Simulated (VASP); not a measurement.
# Si (Im-3m) in VASP: vibrations by perturbation theory with PBE

Aim: the vibrations by perturbation theory of Si with PBE.

Everything below comes from runs of VASP 6.6.1. Logs are shortened: lines on timing, memory, paths and dates and some standing lists are left out, and cuts for length are marked.

## Step 1: The cell of the first run

The structure is cubic, space group Im-3m (No. 229). Conventional cell: a = 6.672 Å, b = 6.672 Å, c = 6.672 Å, α = 90.00°, β = 90.00°, γ = 90.00°. Si (site symmetry -4m2) has 4 Si at 2.36 Å within 3.1 Å.

This isn't the form of Si at room conditions, which is diamond.

## Step 2: Vibrations by perturbation theory, PBE

Input file INCAR:

```
SYSTEM = Si
ALGO = Normal
EDIFF = 1E-8
ENCUT = 520
GGA = PE
IBRION = 8
ISIF = 2
ISMEAR = -1
LASPH = .True.
LCHARG = .True.
LREAL = .False.
LWAVE = .False.
NBANDS = 21
NELM = 80
NSW = 1
PREC = Accurate
SIGMA = 0.1
```

Input file KPOINTS:

```
k-points
0
Gamma
  8 8 8
  0 0 0
```

Input file POSCAR:

```
Si
1.0
   -3.3360831900      3.3360831900      3.3360831900
    3.3360831900     -3.3360831900      3.3360831900
    3.3360831900      3.3360831900     -3.3360831900
Si
6
Direct
    0.7500000000      0.2500000000      0.5000000000
    0.7500000000      0.5000000000      0.2500000000
    0.5000000000      0.2500000000      0.7500000000
    0.2500000000      0.5000000000      0.7500000000
    0.2500000000      0.7500000000      0.5000000000
    0.5000000000      0.7500000000      0.2500000000
```

Potentials or basis: VASP PAW PBE potentials, release 64 (Si).

Command:

```bash
$ cat potpaw_PBE.64/Si/POTCAR > POTCAR
$ mpirun -np 1 vasp_std > vasp.out
```

OUTCAR:

```text
SYSTEM = Si
   EDIFF = 1E-8
   ENCUT = 520
   GGA = PE
   IBRION = 8
   ISIF = 2
   ISMEAR = -1
   LASPH = .True.
   LREAL = .False.
   NELM = 80
   NSW = 1
   PREC = Accurate

 ion  position               nearest neighbor table
   1  0.750  0.250  0.500-   2 2.36   3 2.36   4 2.36   6 2.36
   2  0.750  0.500  0.250-   1 2.36   5 2.36   6 2.36   3 2.36
   3  0.500  0.250  0.750-   1 2.36   2 2.36   4 2.36   5 2.36
   4  0.250  0.500  0.750-   3 2.36   5 2.36   6 2.36   1 2.36
   5  0.250  0.750  0.500-   3 2.36   4 2.36   6 2.36   2 2.36
   6  0.500  0.750  0.250-   1 2.36   2 2.36   5 2.36   4 2.36

  LATTYP: Found a body centered cubic cell.
 ALAT       =     6.6721663800

  Lattice vectors:

 A1 = (  -3.3360831900,   3.3360831900,   3.3360831900)
 A2 = (   3.3360831900,  -3.3360831900,   3.3360831900)
 A3 = (   3.3360831900,   3.3360831900,  -3.3360831900)

Analysis of symmetry for initial positions (statically):
=====================================================================
 Subroutine PRICEL returns:
 Original cell was already a primitive cell.

 Routine SETGRP: Setting up the symmetry group for a
 body centered cubic supercell.

 Subroutine GETGRP returns: Found 48 space group operations
 (whereof 48 operations were pure point group operations)
 out of a pool of 48 trial point group operations.

The static configuration has the point symmetry O_h .

Analysis of symmetry for dynamics (positions and initial velocities):
=====================================================================
 Subroutine PRICEL returns:
 Original cell was already a primitive cell.

 Routine SETGRP: Setting up the symmetry group for a
 body centered cubic supercell.

 Subroutine GETGRP returns: Found 48 space group operations
 (whereof 48 operations were pure point group operations)
 out of a pool of 48 trial point group operations.

The dynamic configuration has the point symmetry O_h .

 Subroutine INISYM returns: Found 48 space group operations
 (whereof 48 operations are pure point group operations),
 and found     1 'primitive' translations

----------------------------------------------------------------------------------------

                                     Primitive cell

  volume of cell :     148.5151

[... 744 lines left out ...]
  volume of cell :      148.52
      direct lattice vectors                 reciprocal lattice vectors
    -3.336083190  3.336083190  3.336083190     0.000000000  0.149876358  0.149876358
     3.336083190 -3.336083190  3.336083190     0.149876358  0.000000000  0.149876358
     3.336083190  3.336083190 -3.336083190     0.149876358  0.149876358  0.000000000

 POSITION                                       TOTAL-FORCE (eV/Angst)
 -----------------------------------------------------------------------------------
      0.00000      3.33608      1.66804         0.000000     -0.000000     -0.000000
      0.00000      1.66804      3.33608        -0.000000      0.000000      0.000000
      1.66804      3.33608      0.00000         0.000000     -0.000000      0.000000
      3.33608      1.66804      0.00000        -0.000000      0.000000     -0.000000
      3.33608      0.00000      1.66804        -0.000000      0.000000     -0.000000
      1.66804      0.00000      3.33608         0.000000      0.000000      0.000000
 -----------------------------------------------------------------------------------
    total drift:                               -0.000000     -0.000000      0.000000

  FREE ENERGIE OF THE ION-ELECTRON SYSTEM (eV)
  ---------------------------------------------------
  free  energy   TOTEN  =       -31.1975623799 eV

  energy  without entropy=      -31.1810723597  energy(sigma->0) =      -31.18931737

[... ionic steps 2 to 3 ...]

--------------------------------------- Ionic step        4  -------------------------------------------

------------------------ aborting loop because EDIFF is reached ----------------------------------------

[... ionic steps 5 to 5 ...]

--------------------------------------- Ionic step        6  -------------------------------------------

 Free energy of the ion-electron system (eV)
  ---------------------------------------------------
  ---------------------------------------------------
  free energy    TOTEN  =        -0.02288721 eV

  energy without entropy =       -0.02288721

------------------------ aborting loop because EDIFF is reached ----------------------------------------

 INTERNAL STRAIN TENSOR  FOR ION    1  DIRECTION 3   (eV/Angst):
 -----------------------------------------------------------------------------
   -12.14344  0.00000  0.00000
     0.00000 12.13333  0.00000
     0.00000  0.00000  0.00925

 INTERNAL STRAIN TENSOR FOR ION    6 for displacements in x,y,z  (eV/Angst):
          X           Y           Z          XY          YZ          ZX
  --------------------------------------------------------------------------------
  x     0.00000   -12.13839    12.13839     0.00000     0.00000     0.00000
  y    -0.00000     0.00000    -0.00000   -12.17322     0.00000     0.00000
  z    -0.00000    -0.00000     0.00000     0.00000     0.00000    11.86447

 SECOND DERIVATIVES (NOT SYMMETRIZED)
 ------------------------------------
               1X          1Y          1Z          2X          2Y          2Z          3X          3Y          3Z          4X          4Y          4Z          5X          5Y          5Z          6X          6Y          6Z
  1X   -10.218946   -0.000000    0.000000    1.667109    0.000000   -0.000000    3.757086    0.000000   -4.641159    1.667109   -0.000000   -0.000000   -0.629445    0.000000    0.000000    3.757086    0.000000    4.641159
  1Y     0.000000  -10.218946   -0.000000    0.000000    3.757086   -4.641159    0.000000    1.667109   -0.000000    0.000000    3.757086    4.641159   -0.000000   -0.629445    0.000000    0.000000    1.667109   -0.000000
  1Z    -0.000000    0.000000  -16.238873    0.000000   -3.418525    3.756846   -3.418525    0.000000    3.756846   -0.000000    3.418525    3.756846    0.000000   -0.000000    1.211491    3.418525    0.000000    3.756846
  2X     1.667109    0.000000    0.000000  -10.218946    0.000000    0.000000    3.757086    4.641159    0.000000   -0.629445    0.000000    0.000000    1.667109   -0.000000    0.000000    3.757086   -4.641159    0.000000
  2Y     0.000000    3.756846   -3.418525    0.000000  -16.238873    0.000000    3.418525    3.756846   -0.000000    0.000000    1.211491    0.000000    0.000000    3.756846    3.418525   -3.418525    3.756846    0.000000
  2Z     0.000000   -4.641159    3.757086   -0.000000    0.000000  -10.218946   -0.000000   -0.000000    1.667109    0.000000    0.000000   -0.629445    0.000000    4.641159    3.757086    0.000000    0.000000    1.667109
  3X     3.756846   -0.000000   -3.418525    3.756846    3.418525    0.000000  -16.238873    0.000000   -0.000000    3.756846   -3.418525   -0.000000    3.756846    0.000000    3.418525    1.211491   -0.000000   -0.000000
  3Y     0.000000    1.667109   -0.000000    4.641159    3.757086    0.000000   -0.000000  -10.218946    0.000000   -4.641159    3.757086    0.000000    0.000000    1.667109    0.000000    0.000000   -0.629445    0.000000
  3Z    -4.641159    0.000000    3.757086    0.000000   -0.000000    1.667109    0.000000    0.000000  -10.218946   -0.000000   -0.000000    1.667109    4.641159    0.000000    3.757086    0.000000    0.000000   -0.629445
  4X     1.667109   -0.000000    0.000000   -0.629445    0.000000    0.000000    3.757086   -4.641159    0.000000  -10.218946    0.000000    0.000000    1.667109    0.000000    0.000000    3.757086    4.641159    0.000000
  4Y     0.000000    3.756846    3.418525    0.000000    1.211491    0.000000   -3.418525    3.756846    0.000000    0.000000  -16.238873    0.000000    0.000000    3.756846   -3.418525    3.418525    3.756846   -0.000000
  4Z     0.000000    4.641159    3.757086    0.000000    0.000000   -0.629445    0.000000    0.000000    1.667109   -0.000000    0.000000  -10.218946    0.000000   -4.641159    3.757086   -0.000000   -0.000000    1.667109
  5X    -0.629445    0.000000    0.000000    1.667109   -0.000000   -0.000000    3.757086    0.000000    4.641159    1.667109    0.000000   -0.000000  -10.218946   -0.000000    0.000000    3.757086    0.000000   -4.641159
  5Y    -0.000000   -0.629445    0.000000    0.000000    3.757086    4.641159    0.000000    1.667109   -0.000000    0.000000    3.757086   -4.641159    0.000000  -10.218946   -0.000000    0.000000    1.667109   -0.000000
  5Z     0.000000   -0.000000    1.211491   -0.000000    3.418525    3.756846    3.418525    0.000000    3.756846    0.000000   -3.418525    3.756846   -0.000000    0.000000  -16.238873   -3.418525    0.000000    3.756846
  6X     3.756846    0.000000    3.418525    3.756846   -3.418525   -0.000000    1.211491   -0.000000   -0.000000    3.756846    3.418525    0.000000    3.756846   -0.000000   -3.418525  -16.238873    0.000000   -0.000000
  6Y     0.000000    1.667109    0.000000   -4.641159    3.757086    0.000000    0.000000   -0.629445    0.000000    4.641159    3.757086    0.000000    0.000000    1.667109   -0.000000   -0.000000  -10.218946    0.000000
  6Z     4.641159    0.000000    3.757086   -0.000000   -0.000000    1.667109    0.000000    0.000000   -0.629445    0.000000   -0.000000    1.667109   -4.641159    0.000000    3.757086    0.000000    0.000000  -10.218946

 Eigenvectors and eigenvalues of the dynamical matrix
 ----------------------------------------------------

   1 f  =   14.537982 THz    91.344838 2PiTHz  484.934897 cm-1    60.124237 meV
             X         Y         Z           dx          dy          dz
      0.000000  3.336083  1.668042     0.000000   -0.000000    0.372381
      0.000000  1.668042  3.336083     0.000000   -0.195908   -0.000000
      1.668042  3.336083  0.000000     0.568289   -0.000000   -0.000000
      3.336083  1.668042  0.000000     0.000000    0.195908   -0.000000
      3.336083  0.000000  1.668042     0.000000    0.000000   -0.372381
      1.668042  0.000000  3.336083    -0.568289   -0.000000   -0.000000
[... 145 lines left out ...]
  18 f/i=    0.000211 THz     0.001328 2PiTHz    0.007048 cm-1     0.000874 meV
             X         Y         Z           dx          dy          dz
      0.000000  3.336083  1.668042    -0.022727   -0.036603   -0.405977
      0.000000  1.668042  3.336083    -0.022727   -0.036604   -0.405964
      1.668042  3.336083  0.000000    -0.022728   -0.036603   -0.405964
      3.336083  1.668042  0.000000    -0.022727   -0.036604   -0.405964
      3.336083  0.000000  1.668042    -0.022727   -0.036603   -0.405977
      1.668042  0.000000  3.336083    -0.022728   -0.036603   -0.405964

--------------------------------------------------------------------------------------------------------

 ELASTIC MODULI CONTR FROM IONIC RELAXATION (kBar)
 Direction    XX          YY          ZZ          XY          YZ          ZX
 --------------------------------------------------------------------------------
 XX        -261.7825    130.8913    130.8913      0.0000      0.0000      0.0000
 YY         130.8913   -261.7825    130.8913     -0.0000      0.0000      0.0000
 ZZ         130.8913    130.8913   -261.7825      0.0000     -0.0000     -0.0000
 XY           0.0000     -0.0000      0.0000   -333.6501      0.0000     -0.0000
 YZ           0.0000      0.0000     -0.0000     -0.0000   -333.6501      0.0000
 ZX          -0.0000      0.0000     -0.0000     -0.0000      0.0000   -333.6501
 --------------------------------------------------------------------------------
```

Run time: 21 min. Hardware: 1 thread of Intel Xeon 8259CL, shared host; peak memory 0.98 GiB.

Results:

```
Highest phonon frequency at Γ : 485 cm⁻¹
```

Phonon frequencies in cm⁻¹ (negative: imaginary):
| q point | frequencies |
| --- | --- |
| (0.000, 0.000, 0.000) | 0 0 0 55 55 55 191 371 371 371 427 427 427 467 467 467 485 485 |

Caveat: the cell stands under pressure or tension, which shifts response properties.
